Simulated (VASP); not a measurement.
# InAg4Cl3 (P4/mmm) in VASP: a series of runs

The runs below take InAg4Cl3 through single point, with PBE.

All numbers are computed with VASP 6.6.1; they aren't measurements. Logs are shortened: lines on timing, memory, paths and dates and some standing lists are left out, and cuts for length are marked.

## (1) The cell of the first run

It takes space group P4/mmm (No. 123, tetragonal). Conventional cell: a = 7.286 Å, b = 7.286 Å, c = 3.327 Å, α = 90.00°, β = 90.00°, γ = 90.00°. In (site symmetry 4/mmm) has 4 Ag at 2.76 Å and 2 In at 3.33 Å within 3.6 Å. Within 3.6 Å of Ag (site symmetry m2m) lie 1 In at 2.76 Å and 6 Cl at 2.91 to 3.07 Å and 4 Ag at 3.33 to 3.38 Å. Cl (site symmetry mmm) has 8 Ag at 3.07 Å and 4 Cl at 3.33 to 3.64 Å and 4 In at 4.01 Å within 4.1 Å. Cl (site symmetry 4/mmm) has 8 Ag at 2.91 Å and 6 Cl at 3.33 to 3.64 Å within 3.8 Å.

The cell was generated, and may not be a known phase.

## (2) Single point, PBE

File INCAR:

```
PREC = Accurate
ENCUT = 500
EDIFF = 1E-6
ISMEAR = 0
SIGMA = 0.2
LREAL = False
LASPH = True
NELM = 120
ALGO = Normal
ISIF = 2
LWAVE = False
LCHARG = True
GGA = PE
LELF = True
LVHAR = True
NBANDS = 49
GGA_COMPAT = False
```

File KPOINTS:

```
regular mesh
0
Gamma
  3 3 3
```

File POSCAR:

```
InAg4Cl3
1.0
    7.2864082371      0.0000000000      0.0000000000
    0.0000000000      7.2864082371      0.0000000000
    0.0000000000      0.0000000000      3.3272950735
In Ag Cl
1 4 3
Direct
    0.0000000000      0.0000000000      0.5000000000
    0.7318405793      0.7318405793      0.5000000000
    0.2681594207      0.2681594207      0.5000000000
    0.2681594207      0.7318405793      0.5000000000
    0.7318405793      0.2681594207      0.5000000000
    0.0000000000      0.5000000000      0.0000000000
    0.5000000000      0.0000000000      0.0000000000
    0.5000000000      0.5000000000      0.0000000000
```

Potentials or basis: VASP PAW PBE potentials, release 64 (In_d, Ag, Cl).

The run is started by

```console
$ cat potpaw_PBE.64/In_d/POTCAR potpaw_PBE.64/Ag/POTCAR potpaw_PBE.64/Cl/POTCAR > POTCAR
$ mpirun -np 1 vasp_std > vasp.out
```

OUTCAR:

```text
PREC = Accurate
   ENCUT = 500
   EDIFF = 1E-6
   ISMEAR = 0
   LREAL = False
   LASPH = True
   NELM = 120
   ISIF = 2
   GGA = PE

 ion  position               nearest neighbor table
   1  0.000  0.000  0.500-   2 2.76   3 2.76   4 2.76   5 2.76
   2  0.732  0.732  0.500-   1 2.76   8 2.91   8 2.91   6 3.07   6 3.07   7 3.07   7 3.07   4 3.38
                             5 3.38
   3  0.268  0.268  0.500-   1 2.76   8 2.91   8 2.91   6 3.07   6 3.07   7 3.07   7 3.07   4 3.38
                             5 3.38
   4  0.268  0.732  0.500-   1 2.76   8 2.91   8 2.91   6 3.07   6 3.07   7 3.07   7 3.07   2 3.38
                             3 3.38
   5  0.732  0.268  0.500-   1 2.76   8 2.91   8 2.91   6 3.07   6 3.07   7 3.07   7 3.07   2 3.38
                             3 3.38
   6  0.000  0.500  0.000-   2 3.07   3 3.07   4 3.07   5 3.07   2 3.07   3 3.07   4 3.07   5 3.07

   7  0.500  0.000  0.000-   2 3.07   3 3.07   4 3.07   5 3.07   2 3.07   3 3.07   4 3.07   5 3.07

   8  0.500  0.500  0.000-   2 2.91   3 2.91   4 2.91   5 2.91   2 2.91   3 2.91   4 2.91   5 2.91

  LATTYP: Found a simple tetragonal cell.
 ALAT       =     7.2864082371
 C/A-ratio  =     0.4566440646

  Lattice vectors:

 A1 = (   7.2864082371,   0.0000000000,   0.0000000000)
 A2 = (   0.0000000000,   7.2864082371,   0.0000000000)
 A3 = (   0.0000000000,   0.0000000000,   3.3272950735)

Analysis of symmetry for initial positions (statically):
=====================================================================
 Subroutine PRICEL returns:
 Original cell was already a primitive cell.

 Routine SETGRP: Setting up the symmetry group for a
 simple tetragonal supercell.

 Subroutine GETGRP returns: Found 16 space group operations
 (whereof 16 operations were pure point group operations)
 out of a pool of 16 trial point group operations.

The static configuration has the point symmetry D_4h.

Analysis of symmetry for dynamics (positions and initial velocities):
=====================================================================
 Subroutine PRICEL returns:
 Original cell was already a primitive cell.

 Routine SETGRP: Setting up the symmetry group for a
 simple tetragonal supercell.

 Subroutine GETGRP returns: Found 16 space group operations
 (whereof 16 operations were pure point group operations)
 out of a pool of 16 trial point group operations.

The dynamic configuration has the point symmetry D_4h.

 Subroutine INISYM returns: Found 16 space group operations
 (whereof 16 operations are pure point group operations),
 and found     1 'primitive' translations

----------------------------------------------------------------------------------------

                                     Primitive cell

  volume of cell :     176.6519

  direct lattice vectors                    reciprocal lattice vectors
     7.286408237  0.000000000  0.000000000     0.137241830  0.000000000  0.000000000
     0.000000000  7.286408237  0.000000000     0.000000000  0.137241830  0.000000000
     0.000000000  0.000000000  3.327295074     0.000000000  0.000000000  0.300544430

  length of vectors
     7.286408237  7.286408237  3.327295074     0.137241830  0.137241830  0.300544430

  position of ions in fractional coordinates (direct lattice)
     0.000000000  0.000000000  0.500000000
     0.731840579  0.731840579  0.500000000
     0.268159421  0.268159421  0.500000000
     0.268159421  0.731840579  0.500000000
     0.731840579  0.268159421  0.500000000
     0.000000000  0.500000000  0.000000000
     0.500000000  0.000000000  0.000000000
     0.500000000  0.500000000  0.000000000

  ion indices of the primitive-cell ions
   primitive index   ion index
                 1           1
                 2           2
                 3           3
                 4           4
                 5           5
                 6           6
                 7           7
                 8           8

----------------------------------------------------------------------------------------

 KPOINTS: regular mesh

Automatic generation of k-mesh.
 Grid dimensions read from file:
 generate k-points for:    3    3    3

 Generating k-lattice:

  Cartesian coordinates                     Fractional coordinates (reciprocal lattice)
     0.045747277  0.000000000  0.000000000     0.333333333  0.000000000  0.000000000
     0.000000000  0.045747277  0.000000000     0.000000000  0.333333333  0.000000000
     0.000000000  0.000000000  0.100181477     0.000000000  0.000000000  0.333333333

  Length of vectors
     0.045747277  0.045747277  0.100181477

  Shift w.r.t. Gamma in fractional coordinates (k-lattice)
     0.000000000  0.000000000  0.000000000

 Subroutine IBZKPT returns following result:
 ===========================================

 Found      6 irreducible k-points:

 Following reciprocal coordinates:
            Coordinates               Weight
  0.000000  0.000000  0.000000      1.000000
  0.333333  0.000000  0.000000      4.000000
  0.333333  0.333333  0.000000      4.000000
  0.000000  0.000000  0.333333      2.000000
  0.333333  0.000000  0.333333      8.000000
  0.333333  0.333333  0.333333      8.000000
   k-points           NKPTS =      6   k-points in BZ     NKDIM =      6   number of bands    NBANDS=     49
   number of dos      NEDOS =    301   number of ions     NIONS =      8
   total plane-waves  NPLWV =  69984
   dimension x,y,z NGX =    54 NGY =   54 NGZ =   24
   dimension x,y,z NGXF=   108 NGYF=  108 NGZF=   48
   ions per type =               1   4   3
   NGX,Y,Z   is equivalent  to a cutoff of  12.32, 12.32, 11.99 a.u.
   NGXF,Y,Z  is equivalent  to a cutoff of  24.64, 24.64, 23.98 a.u.
 SYSTEM =  unknown system
   PREC   = accura    normal or accurate (medium, high low for compatibility)
   ISTART =      0    job   : 0-new  1-cont  2-samecut
   ICHARG =      2    charge: 1-file 2-atom 10-const
   ISPIN  =      1    spin polarized calculation?
   LNONCOLLINEAR =      F non collinear calculations
   LSORBIT =      F    spin-orbit coupling
   LASPH  =      T    aspherical Exc in radial PAW
   ENCUT  =  500.0 eV  36.75 Ry    6.06 a.u.  13.28 13.28  6.07*2*pi/ulx,y,z
   NELM   =    120;   NELMIN=  2; NELMDL= -5     # of ELM steps
   EDIFF  = 0.1E-05   stopping-criterion for ELM
   LREAL  =      F    real-space projection
   EDIFFG = 0.1E-04   stopping-criterion for IOM
   NSW    =      0    number of steps for IOM
   IBRION =     -1    ionic relax: 0-MD 1-quasi-New 2-CG
   NFREE  =      0    steps in history (QN), initial steepest desc. (CG)
   ISIF   =      2    stress and relaxation
   ISYM   =      2    0-nonsym 1-usesym 2-fastsym
   POTIM  = 0.5000    time-step for ionic-motion
   TEBEG  =    0.0;   TEEND  =   0.0 temperature during run
   PSTRESS=    0.0 pullay stress
   NELECT =      78.0000    total number of electrons
   NUPDOWN=      -1.0000    fix difference up-down
   EMIN   =  10.00;   EMAX   =-10.00  energy-range for DOS
   EFERMI =   0.00;   METHOD = LEGACY
   ISMEAR =     0;   SIGMA  =   0.20  broadening in eV -4-tet -1-fermi 0-gaus
   EFERMI_NEDOS =   21; number of points for ismear=-14 and -15
   IALGO  =     38    algorithm
   IMIX   =      4    mixing-type and parameters
     AMIX     =   0.40;   BMIX     =  1.00
     AMIX_MAG =   1.60;   BMIX_MAG =  1.00
  volume/ion in A,a.u.               =      22.08       149.01
  Fermi-wavevector in a.u.,A,eV,Ry     =   1.246619  2.355768 21.144241  1.554058
  Thomas-Fermi vector in A             =   2.380788
   LORBIT       =      0    0 simple, 1 ext, 2 COOP (PROOUT), +10 PAW based schemes
   GGA     = PE    functional components
   LHFCALC =     F    Hartree Fock is set to
   AEXX    =    0.0000 exact exchange contribution
   IVDW    =     0    specifies the selected vdW correction
   LEPSILON=     F    determine dielectric tensor
   LRPA    =     F    only Hartree local field effects (RPA)
 non-spin polarized calculation
 Gauss-broadening in eV      SIGMA  =   0.20
  energy-cutoff  :      500.00
  volume of cell :      176.65
 maximum number of plane-waves:      4488
 NGX is ok and might be reduce to    54
   NGX = 27   NGY = 27   NGZ = 13

 number of electron      78.0000006 magnetization

 Free energy of the ion-electron system (eV)
  ---------------------------------------------------
  ext. energy  EPLUGINS =         0.00000000
  ---------------------------------------------------
  free energy    TOTEN  =       -19.16460792 eV

  energy without entropy =      -19.05274711  energy(sigma->0) =      -19.10867751

 E-fermi :   5.6064     XC(G=0): -10.1753

 val. band max:        5.5728299144   @ k =   0.3333   0.3333   0.3333
 cond. band min:       5.6737860085   @ k =   0.3333   0.0000   0.3333
 fundamental gap:      0.1009560941
 Fermi energy:         5.6063937402

 k-point     1 :       0.0000    0.0000    0.0000
  band No.  band energies     occupation
      1     -10.8492      2.00000
      2      -9.9303      2.00000
      3      -9.9122      2.00000
      4      -9.7062      2.00000
      5      -9.4855      2.00000
      6      -9.4083      2.00000
[... 41 lines left out ...]
     48      12.8318      0.00000
     49      12.9995      0.00000

 k-point     2 :       0.3333    0.0000    0.0000
  band No.  band energies     occupation
      1     -10.8369      2.00000
      2      -9.9404      2.00000
      3      -9.9150      2.00000
      4      -9.7068      2.00000
      5      -9.4857      2.00000
      6      -9.4083      2.00000
[... 41 lines left out ...]
     48      12.4892      0.00000
     49      12.5166      0.00000

 k-point     3 :       0.3333    0.3333    0.0000
  band No.  band energies     occupation
      1     -10.8254      2.00000
      2      -9.9363      2.00000
      3      -9.9315      2.00000
      4      -9.7075      2.00000
      5      -9.4851      2.00000
      6      -9.4083      2.00000
[... 41 lines left out ...]
     48      12.3416      0.00000
     49      12.4570      0.00000

 k-point     4 :       0.0000    0.0000    0.3333
  band No.  band energies     occupation
      1     -10.5078      2.00000
      2      -9.6216      2.00000
      3      -9.5950      2.00000
      4      -9.4970      2.00000
      5      -9.4970      2.00000
      6      -9.4822      2.00000
[... 41 lines left out ...]
     48      11.1951      0.00000
     49      11.8625      0.00000

 k-point     5 :       0.3333    0.0000    0.3333
  band No.  band energies     occupation
      1     -10.4992      2.00000
      2      -9.6264      2.00000
      3      -9.6135      2.00000
      4      -9.4970      2.00000
      5      -9.4845      2.00000
      6      -9.4809      2.00000
[... 41 lines left out ...]
     48      11.4146      0.00000
     49      11.6710      0.00000

 k-point     6 :       0.3333    0.3333    0.3333
  band No.  band energies     occupation
      1     -10.4906      2.00000
      2      -9.6332      2.00000
      3      -9.6272      2.00000
      4      -9.4859      2.00000
      5      -9.4845      2.00000
      6      -9.4812      2.00000
[... 41 lines left out ...]
     48      10.9438      0.00000
     49      11.1562      0.00000

------------------------ aborting loop because EDIFF is reached ----------------------------------------

  FORCE on cell =-STRESS in cart. coord.  units (eV):
  Direction    XX          YY          ZZ          XY          YZ          ZX
  --------------------------------------------------------------------------------------
  -------------------------------------------------------------------------------------
  Total        0.1437213      0.1437213      0.0489111      0.0000000      0.0000000      0.0000000
  in kB        1.3035074      1.3035074      0.4436086      0.0000000      0.0000000      0.0000000
  external PRESSURE =       1.0168745 kB  Pullay stress =       0.0000000 kB

 VOLUME and BASIS-vectors are now :
 -----------------------------------------------------------------------------
  energy-cutoff  :      500.00
  volume of cell :      176.65
      direct lattice vectors                 reciprocal lattice vectors
     7.286408237  0.000000000  0.000000000     0.137241830  0.000000000  0.000000000
     0.000000000  7.286408237  0.000000000     0.000000000  0.137241830  0.000000000
     0.000000000  0.000000000  3.327295074     0.000000000  0.000000000  0.300544430

 POSITION                                       TOTAL-FORCE (eV/Angst)
 -----------------------------------------------------------------------------------
      0.00000      0.00000      1.66365         0.000000      0.000000      0.000000
      5.33249      5.33249      1.66365        -0.040229     -0.040229     -0.000000
      1.95392      1.95392      1.66365         0.040229      0.040229      0.000000
      1.95392      5.33249      1.66365         0.040229     -0.040229      0.000000
      5.33249      1.95392      1.66365        -0.040229      0.040229     -0.000000
      0.00000      3.64320      0.00000         0.000000      0.000000      0.000000
      3.64320      0.00000      0.00000         0.000000      0.000000      0.000000
      3.64320      3.64320      0.00000         0.000000      0.000000      0.000000
 -----------------------------------------------------------------------------------
    total drift:                                0.000000      0.000000     -0.000000

  FREE ENERGIE OF THE ION-ELECTRON SYSTEM (eV)
  ---------------------------------------------------
  free  energy   TOTEN  =       -19.1646079165 eV

  energy  without entropy=      -19.0527471129  energy(sigma->0) =      -19.10867751
```

It took 66 s on 1 thread of Intel Xeon 8481C, shared host; peak memory 0.26 GiB.

What came out:

| Quantity | Value |
| --- | --- |
| Free energy | -19.1646 eV |
| Pressure | 0.1 GPa |
| Largest force | 0.057 eV/Å |
| Band gap on the k mesh | zero (bands 39 and 40 overlap by 1.40 eV) |

Forces in eV/Å, atoms in the order of the input:
```
In   0.000  0.000  0.000
Ag  -0.040 -0.040  0.000
Ag   0.040  0.040  0.000
Ag   0.040 -0.040  0.000
Ag  -0.040  0.040  0.000
Cl   0.000  0.000  0.000
Cl   0.000  0.000  0.000
Cl   0.000  0.000  0.000
```

Stress tensor (GPa, compression positive):
```
0.13 0.00 0.00
0.00 0.13 0.00
0.00 0.00 0.04
```

Caveat: the k points lie up to 0.63 Å⁻¹ apart, too coarse for converged energies and pressures of a metal; spin-orbit coupling is left out, which moves the levels of the heavy elements.

## (3) Single point, PBE

This run uses another cell than the first one, of 20.55 Å³/atom.

File INCAR:

```
SYSTEM = InAg4Cl3
ALGO = Normal
EDIFF = 1E-6
ENCUT = 500
GGA = PE
GGA_COMPAT = .False.
ISIF = 2
ISMEAR = 0
LASPH = .True.
LCHARG = .True.
LELF = .True.
LREAL = .False.
LVHAR = .True.
LWAVE = .False.
NBANDS = 49
NELM = 120
PREC = Accurate
SIGMA = 0.2
```

File KPOINTS:

```
k-points
0
Gamma
  5 5 1
  0 0 0
```

File POSCAR:

```
InAg4Cl3
1.0
    3.3633058317      0.0000000000      0.0000000000
    0.0000000000      3.3633058317      0.0000000000
    0.0000000000      0.0000000000     14.5299712467
In Ag Cl
1 4 3
Direct
    0.5000000000      0.5000000000      0.0000000000
    0.0000000000      0.0000000000      0.8667906809
    0.0000000000      0.0000000000      0.1332093191
    0.0000000000      0.0000000000      0.3806369164
    0.0000000000      0.0000000000      0.6193630836
    0.5000000000      0.5000000000      0.2590485397
    0.5000000000      0.5000000000      0.5000000000
    0.5000000000      0.5000000000      0.7409514603
```

Potentials or basis: VASP PAW PBE potentials, release 64 (In_d, Ag, Cl).

The run is started by

```console
$ cat potpaw_PBE.64/In_d/POTCAR potpaw_PBE.64/Ag/POTCAR potpaw_PBE.64/Cl/POTCAR > POTCAR
$ mpirun -np 1 vasp_std > vasp.out
```

Run time: 74 s. Hardware: 1 thread of Intel Xeon (Emerald Rapids), shared host; peak memory 0.29 GiB.

The run converged. Its results:

* Free energy: -20.4513 eV
* Pressure: 0.2 GPa
* Largest force: 0.011 eV/Å
* Band gap on the k mesh: zero (bands 39 and 40 overlap by 0.62 eV)

Forces in eV/Å, atoms in the order of the input:
```
In   0.000  0.000  0.000
Ag   0.000  0.000  0.010
Ag   0.000  0.000 -0.010
Ag   0.000  0.000  0.011
Ag   0.000  0.000 -0.011
Cl   0.000  0.000  0.002
Cl   0.000  0.000  0.000
Cl   0.000  0.000 -0.002
```

Levels at points of the mesh, in eV from the Fermi level:
| k point | band 35 | band 36 | band 37 | band 38 | band 39 | band 40 | band 41 | band 42 | band 43 | band 44 |
| --- | --- | --- | --- | --- | --- | --- | --- | --- | --- | --- |
| (0.00, 0.00, 0.00) | -2.18 | -2.02 | -2.02 | -1.51 | -1.51 | -0.28 | 1.94 | 2.26 | 5.27 | 5.49 |

Caveat: the k points lie up to 0.43 Å⁻¹ apart, too coarse for converged energies and pressures of a metal; spin-orbit coupling is left out, which moves the levels of the heavy elements.

The gap in the log of VASP goes by the Fermi energy; the results here count the filled bands.